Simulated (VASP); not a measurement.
# LaIBr in VASP: single point with PBEsol+D3(BJ)

Aim: the single point of LaIBr with PBEsol+D3(BJ).

All numbers are computed with VASP 6.6.1; they aren't measurements. Logs are shortened: lines on timing, memory, paths and dates and some standing lists are left out, and cuts for length are marked.

### 1 The cell of the first run

The cell holds a slab with vacuum, 3 atoms: a = 4.313 Å, b = 4.313 Å, c = 32.000 Å, α = 90.00°, β = 90.00°, γ = 120.00°.

### 2 Single point, PBEsol+D3(BJ), collinear spin

Contents of INCAR:

```
PREC = Accurate ; ENCUT = 400
EDIFF = 1E-6 ; ISMEAR = 0
SIGMA = 0.1 ; LREAL = False
LASPH = True ; NELM = 200
ALGO = Normal ; ISIF = 2
LWAVE = False ; LCHARG = False
ISPIN = 2 ; MAGMOM = 0.2 0.2 0.2
LORBIT = 11 ; LMAXMIX = 6
LDIPOL = True ; IDIPOL = 3
DIPOL = 0.5 0.5 0.500 ; GGA = PS
IVDW = 12 ; NBANDS = 24
GGA_COMPAT = False ; NELMDL = -8
```

Contents of KPOINTS:

```
regular mesh
0
Gamma
  12 12 1
```

Contents of POSCAR:

```
LaIBr
1.0
    4.3126080729      0.0000000000      0.0000000000
   -2.1563040364      3.7348281477      0.0000000000
    0.0000000000      0.0000000000     32.0000000000
La Br I
1 1 1
Direct
    0.0000000000      0.0000000000      0.5027653514
    0.3333333333      0.6666666667      0.5590288865
    0.6666666667      0.3333333333      0.4382057622
```

Potentials or basis: VASP PAW PBE potentials, release 64 (La, Br, I).

Command:

```console
> cat potpaw_PBE.64/La/POTCAR potpaw_PBE.64/Br/POTCAR potpaw_PBE.64/I/POTCAR > POTCAR
> mpirun -np 1 vasp_std > vasp.out
```

OUTCAR:

```text
PREC = Accurate
   ENCUT = 400
   EDIFF = 1E-6
   ISMEAR = 0
   LREAL = False
   LASPH = True
   NELM = 200
   ISIF = 2
   ISPIN = 2
   LORBIT = 11
   GGA = PS
   IVDW = 12
   NELMDL = -8
 IVDW          = 12

 ion  position               nearest neighbor table
   1  0.000  0.000  0.503-   2 3.07   2 3.07   2 3.07   3 3.24   3 3.24   3 3.24
   2  0.333  0.667  0.559-   1 3.07   1 3.07   1 3.07
   3  0.667  0.333  0.438-   1 3.24   1 3.24   1 3.24

  LATTYP: Found a hexagonal cell.
 ALAT       =     4.3126080729
 C/A-ratio  =     7.4201039044

  Lattice vectors:

 A1 = (   4.3126080729,   0.0000000000,   0.0000000000)
 A2 = (  -2.1563040364,   3.7348281477,   0.0000000000)
 A3 = (   0.0000000000,   0.0000000000,  32.0000000000)

Analysis of symmetry for initial positions (statically):
=====================================================================
 Subroutine PRICEL returns:
 Original cell was already a primitive cell.

 Routine SETGRP: Setting up the symmetry group for a
 hexagonal supercell.

 Subroutine GETGRP returns: Found  6 space group operations
 (whereof  6 operations were pure point group operations)
 out of a pool of 24 trial point group operations.

The static configuration has the point symmetry C_3v.

Analysis of symmetry for dynamics (positions and initial velocities):
=====================================================================
 Subroutine PRICEL returns:
 Original cell was already a primitive cell.

 Routine SETGRP: Setting up the symmetry group for a
 hexagonal supercell.

 Subroutine GETGRP returns: Found  6 space group operations
 (whereof  6 operations were pure point group operations)
 out of a pool of 24 trial point group operations.

The dynamic configuration has the point symmetry C_3v.

Analysis of structural, dynamic, and magnetic symmetry:
=====================================================================
 Subroutine PRICEL returns:
 Original cell was already a primitive cell.

 Routine SETGRP: Setting up the symmetry group for a
 hexagonal supercell.

 Subroutine GETGRP returns: Found  6 space group operations
 (whereof  6 operations were pure point group operations)
 out of a pool of 24 trial point group operations.

The overall configuration has the point symmetry C_3v.

 Subroutine INISYM returns: Found  6 space group operations
 (whereof  6 operations are pure point group operations),
 and found     1 'primitive' translations

----------------------------------------------------------------------------------------

                                     Primitive cell

  volume of cell :     515.4192

  direct lattice vectors                    reciprocal lattice vectors
     4.312608073  0.000000000  0.000000000     0.231878247  0.133874968  0.000000000
    -2.156304036  3.734828148  0.000000000     0.000000000  0.267749937  0.000000000
     0.000000000  0.000000000 32.000000000     0.000000000  0.000000000  0.031250000

  length of vectors
     4.312608073  4.312608073 32.000000000     0.267749937  0.267749937  0.031250000

  position of ions in fractional coordinates (direct lattice)
     0.000000000  0.000000000  0.502765351
     0.333333333  0.666666667  0.559028887
     0.666666667  0.333333333  0.438205762

  ion indices of the primitive-cell ions
   primitive index   ion index
                 1           1
                 2           2
                 3           3

----------------------------------------------------------------------------------------

 KPOINTS: regular mesh

Automatic generation of k-mesh.
 Grid dimensions read from file:
 generate k-points for:   12   12    1

 Generating k-lattice:

  Cartesian coordinates                     Fractional coordinates (reciprocal lattice)
     0.019323187  0.011156247  0.000000000     0.083333333  0.000000000  0.000000000
     0.000000000  0.022312495  0.000000000     0.000000000  0.083333333  0.000000000
     0.000000000  0.000000000  0.031250000     0.000000000  0.000000000  1.000000000

  Length of vectors
     0.022312495  0.022312495  0.031250000

  Shift w.r.t. Gamma in fractional coordinates (k-lattice)
     0.000000000  0.000000000  0.000000000

 Subroutine IBZKPT returns following result:
 ===========================================

 Found     19 irreducible k-points:

 Following reciprocal coordinates:
            Coordinates               Weight
  0.000000  0.000000  0.000000      1.000000
  0.083333  0.000000  0.000000      6.000000
  0.166667 -0.000000  0.000000      6.000000
  0.250000 -0.000000  0.000000      6.000000
  0.333333  0.000000  0.000000      6.000000
  0.416667 -0.000000  0.000000      6.000000
[... 11 lines left out ...]
  0.333333  0.250000  0.000000     12.000000
  0.333333  0.333333  0.000000      2.000000
   k-points           NKPTS =     19   k-points in BZ     NKDIM =     19   number of bands    NBANDS=     24
   number of dos      NEDOS =    301   number of ions     NIONS =      3
   total plane-waves  NPLWV = 164640
   dimension x,y,z NGX =    28 NGY =   28 NGZ =  210
   dimension x,y,z NGXF=    56 NGYF=   56 NGZF=  420
   ions per type =               1   1   1
   NGX,Y,Z   is equivalent  to a cutoff of  10.79, 10.79, 10.91 a.u.
   NGXF,Y,Z  is equivalent  to a cutoff of  21.59, 21.59, 21.82 a.u.
 SYSTEM =  unknown system
   PREC   = accura    normal or accurate (medium, high low for compatibility)
   ISTART =      0    job   : 0-new  1-cont  2-samecut
   ICHARG =      2    charge: 1-file 2-atom 10-const
   ISPIN  =      2    spin polarized calculation?
   LNONCOLLINEAR =      F non collinear calculations
   LSORBIT =      F    spin-orbit coupling
   LASPH  =      T    aspherical Exc in radial PAW
   ENCUT  =  400.0 eV  29.40 Ry    5.42 a.u.   7.03  7.03 52.18*2*pi/ulx,y,z
   NELM   =    200;   NELMIN=  2; NELMDL= -8     # of ELM steps
   EDIFF  = 0.1E-05   stopping-criterion for ELM
   LREAL  =      F    real-space projection
[... 7 lines left out ...]
   TEBEG  =    0.0;   TEEND  =   0.0 temperature during run
   PSTRESS=    0.0 pullay stress
   NELECT =      25.0000    total number of electrons
   NUPDOWN=      -1.0000    fix difference up-down
   EMIN   =  10.00;   EMAX   =-10.00  energy-range for DOS
   EFERMI =   0.00;   METHOD = LEGACY
   ISMEAR =     0;   SIGMA  =   0.10  broadening in eV -4-tet -1-fermi 0-gaus
   EFERMI_NEDOS =   21; number of points for ismear=-14 and -15
   IALGO  =     38    algorithm
   IMIX   =      4    mixing-type and parameters
     AMIX     =   0.40;   BMIX     =  1.00
     AMIX_MAG =   1.60;   BMIX_MAG =  1.00
  volume/ion in A,a.u.               =     171.81      1159.41
  Fermi-wavevector in a.u.,A,eV,Ry     =   0.597037  1.128236  4.849841  0.356453
  Thomas-Fermi vector in A             =   1.647610
   LORBIT       =     11    0 simple, 1 ext, 2 COOP (PROOUT), +10 PAW based schemes
   GGA     = PS    functional components
   LHFCALC =     F    Hartree Fock is set to
   AEXX    =    0.0000 exact exchange contribution
   IVDW    =    12    specifies the selected vdW correction
   LEPSILON=     F    determine dielectric tensor
   LRPA    =     F    only Hartree local field effects (RPA)
 spin polarized calculation
 Gauss-broadening in eV      SIGMA  =   0.10
  energy-cutoff  :      400.00
  volume of cell :      515.42
 maximum number of plane-waves:      9411
   NGX = 15   NGY = 15   NGZ =105

 number of electron      24.9999998 magnetization       0.0000088

 number of electron      24.9999998 magnetization      -0.0000111

 dipolmoment           0.000000      0.000000      0.004391 electrons x Angstroem

 Free energy of the ion-electron system (eV)
  ---------------------------------------------------
  ext. energy  EPLUGINS =         0.00000000
  ---------------------------------------------------
  free energy    TOTEN  =       -13.56439487 eV

  energy without entropy =      -13.55124032  energy(sigma->0) =      -13.55781760

 E-fermi :  -1.7132     XC(G=0):  -2.1472

 val. band max:       -1.7622075078   @ k =   0.3333   0.1667   0.0000
 cond. band min:      -1.6597771377   @ k =   0.2500   0.1667   0.0000
 fundamental gap:      0.1024303701
 Fermi energy:        -1.7131880528

 spin component 1

 k-point     1 :       0.0000    0.0000    0.0000
  band No.  band energies     occupation
      1     -35.5191      1.00000
      2     -19.7187      1.00000
      3     -19.1000      1.00000
      4     -19.1000      1.00000
      5     -17.9285      1.00000
      6     -15.6105      1.00000
[... 16 lines left out ...]
     23      -0.2315      0.00000
     24       0.7085      0.00000

 k-point     2 :       0.0833    0.0000    0.0000
  band No.  band energies     occupation
      1     -35.5172      1.00000
      2     -19.7018      1.00000
      3     -19.1523      1.00000
      4     -19.1061      1.00000
      5     -17.9029      1.00000
      6     -15.6034      1.00000
[... 16 lines left out ...]
     23      -0.0173      0.00000
     24       0.5400      0.00000

 k-point     3 :       0.1667   -0.0000    0.0000
  band No.  band energies     occupation
      1     -35.5121      1.00000
      2     -19.6606      1.00000
      3     -19.2718      1.00000
      4     -19.1226      1.00000
      5     -17.8539      1.00000
      6     -15.5803      1.00000
[... 16 lines left out ...]
     23       0.2301      0.00000
     24       0.8001      0.00000
[... 379 lines left out ...]
 k-point    18 :       0.3333    0.2500    0.0000
  band No.  band energies     occupation
      1     -35.4882      1.00000
      2     -19.7060      1.00000
      3     -19.3886      1.00000
      4     -19.2500      1.00000
      5     -17.8084      1.00000
      6     -15.4302      1.00000
[... 16 lines left out ...]
     23       1.1829      0.00000
     24       1.8022      0.00000

 k-point    19 :       0.3333    0.3333    0.0000
  band No.  band energies     occupation
      1     -35.4872      1.00000
      2     -19.6825      1.00000
      3     -19.4338      1.00000
      4     -19.2443      1.00000
      5     -17.8013      1.00000
      6     -15.4254      1.00000
[... 16 lines left out ...]
     23       1.2925      0.00000
     24       1.7585      0.00000
 Fermi energy:        -1.7131880528

 spin component 2

 k-point     1 :       0.0000    0.0000    0.0000
  band No.  band energies     occupation
      1     -35.5191      1.00000
      2     -19.7187      1.00000
      3     -19.1000      1.00000
      4     -19.1000      1.00000
      5     -17.9285      1.00000
      6     -15.6105      1.00000
[... 16 lines left out ...]
     23      -0.2315      0.00000
     24       0.7085      0.00000

 k-point     2 :       0.0833    0.0000    0.0000
  band No.  band energies     occupation
      1     -35.5172      1.00000
      2     -19.7018      1.00000
      3     -19.1523      1.00000
      4     -19.1061      1.00000
      5     -17.9029      1.00000
      6     -15.6034      1.00000
[... 16 lines left out ...]
     23      -0.0174      0.00000
     24       0.5401      0.00000

 k-point     3 :       0.1667   -0.0000    0.0000
  band No.  band energies     occupation
      1     -35.5121      1.00000
      2     -19.6606      1.00000
      3     -19.2718      1.00000
      4     -19.1226      1.00000
      5     -17.8539      1.00000
      6     -15.5803      1.00000
[... 16 lines left out ...]
     23       0.2300      0.00000
     24       0.8008      0.00000
[... 379 lines left out ...]
 k-point    18 :       0.3333    0.2500    0.0000
  band No.  band energies     occupation
      1     -35.4882      1.00000
      2     -19.7060      1.00000
      3     -19.3886      1.00000
      4     -19.2501      1.00000
      5     -17.8084      1.00000
      6     -15.4302      1.00000
[... 16 lines left out ...]
     23       1.1829      0.00000
     24       1.8022      0.00000

 k-point    19 :       0.3333    0.3333    0.0000
  band No.  band energies     occupation
      1     -35.4872      1.00000
      2     -19.6825      1.00000
      3     -19.4338      1.00000
      4     -19.2443      1.00000
      5     -17.8013      1.00000
      6     -15.4254      1.00000
[... 16 lines left out ...]
     23       1.2925      0.00000
     24       1.7585      0.00000

------------------------ aborting loop because EDIFF is reached ----------------------------------------

 vacuum level on the upper side and lower side of the slab       (xc-potential included)        -0.038        -0.085

 Edisp (eV)   -0.60175

 E8    (eV) :    -0.4378

  FORCE on cell =-STRESS in cart. coord.  units (eV):
  Direction    XX          YY          ZZ          XY          YZ          ZX
  --------------------------------------------------------------------------------------
  -------------------------------------------------------------------------------------
  Total      -2.37788    -2.37788    -0.97633    -0.00000    -0.00000     0.00000
  in kB      -7.39164    -7.39164    -3.03490    -0.00000    -0.00000     0.00000
  external pressure =       -5.94 kB  Pullay stress =        0.00 kB

 VOLUME and BASIS-vectors are now :
 -----------------------------------------------------------------------------
  energy-cutoff  :      400.00
  volume of cell :      515.42
      direct lattice vectors                 reciprocal lattice vectors
     4.312608073  0.000000000  0.000000000     0.231878247  0.133874968  0.000000000
    -2.156304036  3.734828148  0.000000000     0.000000000  0.267749937  0.000000000
     0.000000000  0.000000000 32.000000000     0.000000000  0.000000000  0.031250000

 POSITION                                       TOTAL-FORCE (eV/Angst)
 -----------------------------------------------------------------------------------
      0.00000      0.00000     16.08849        -0.000000      0.000000     -0.016892
     -0.00000      2.48989     17.88892         0.000000      0.000000     -0.237601
      2.15630      1.24494     14.02258        -0.000000     -0.000000      0.254493
 -----------------------------------------------------------------------------------
    total drift:                               -0.000000      0.000000     -0.000734

  FREE ENERGIE OF THE ION-ELECTRON SYSTEM (eV)
  ---------------------------------------------------
  free  energy   TOTEN  =       -14.1661495242 eV

  energy  without entropy=      -14.1529949734  energy(sigma->0) =      -14.15957225

 vacuum level on the upper side and lower side of the slab         2.014         1.963

 total charge

# of ion       s       p       d       f       tot
--------------------------------------------------
    1        2.014   5.624   0.708   0.145   8.490
    2        1.600   3.236   0.018   0.000   4.854
    3        1.503   2.786   0.022   0.000   4.311
--------------------------------------------------
tot          5.116  11.646   0.748   0.145  17.655

 magnetization (x)

# of ion       s       p       d       f       tot
--------------------------------------------------
    1        0.000   0.000  -0.000  -0.000  -0.000
    2        0.000   0.000  -0.000   0.000   0.000
    3       -0.000   0.000  -0.000   0.000   0.000
--------------------------------------------------
tot          0.000   0.000  -0.000  -0.000  -0.000
```

Wall time 18 min (1 thread of Intel Xeon 8259CL, shared host); peak memory 0.74 GiB.

What came out:

```yaml
Free_energy: -14.1661 eV
Largest_force: 0.254 eV/Å
Net_moment: 0.00 μB per cell
Valence_electrons_inside_the_program's_atomic_spheres: La 8.49; Br 4.85; I 4.31
Dispersion_energy_per_atom: -0.201 eV
```

Forces on the atoms (eV/Å):
```
La   0.000  0.000 -0.017
Br   0.000  0.000 -0.238
I    0.000  0.000  0.254
```

Caveat: the PAW data sets were made with another functional, which shifts forces and pressure a little; spin-orbit coupling is left out, which moves the levels of the heavy elements.
